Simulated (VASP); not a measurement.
Wanted: the native input for a VASP 6.6.1 run.

```yaml
Task: single point
Functional: LDA
Potentials_or_basis: VASP PAW LDA potentials, release 64 (Li_sv, Nb_sv, O)
Cutoff: 520 eV
k_mesh: 6 × 6 × 6
Occupations: gaussian, width 0.02 eV
Spin: no spin polarisation
Dipole_correction: no
Further_INCAR_settings: ALGO = Normal; EDIFF = 1e-07; NBANDS = 45
```

The structure of LiNbO3 lies in POSCAR:

```
LiNbO3
1.0
    2.6044038773      1.5036532796      4.7790048868
   -2.6044038773      1.5036532796      4.7790048868
    0.0000000000     -3.0073065593      4.7790048868
Li Nb O
2 2 6
Direct
    0.3563707752      0.3563707752      0.3563707752
    0.6436292248      0.6436292248      0.6436292248
    0.1454720618      0.1454720618      0.1454720618
    0.8545279382      0.8545279382      0.8545279382
    0.5606131633      0.9586439073      0.2112611777
    0.2112611777      0.5606131633      0.9586439073
    0.9586439073      0.2112611777      0.5606131633
    0.4393868367      0.0413560927      0.7887388223
    0.7887388223      0.4393868367      0.0413560927
    0.0413560927      0.7887388223      0.4393868367
```

These files were run (other wordings do the same):

INCAR

```
ALGO = Normal
EDIFF = 1E-7
ENCUT = 520
GGA = CA
ISIF = 2
ISMEAR = 0
LASPH = True
LCHARG = False
LREAL = False
LWAVE = False
NBANDS = 45
NELM = 80
PREC = Accurate
SIGMA = 0.02
```

KPOINTS

```
k-points
0
Gamma
  6 6 6
```

Potentials or basis: VASP PAW LDA potentials, release 64 (Li_sv, Nb_sv, O).

Launch:

```console
$ cat potpaw_LDA.64/Li_sv/POTCAR potpaw_LDA.64/Nb_sv/POTCAR potpaw_LDA.64/O/POTCAR > POTCAR
$ mpirun -np 1 vasp_std > vasp.out
```

It gave:

- Largest force: 0.048 eV/Å
- Band gap on the k mesh: 3.97 eV (least direct gap 3.98 eV)

Run time: 3.7 min on 1 thread of Intel(R) Xeon(R) Platinum 8559C (Emerald Rapids), on a shared host, peak memory 0.31 GiB.
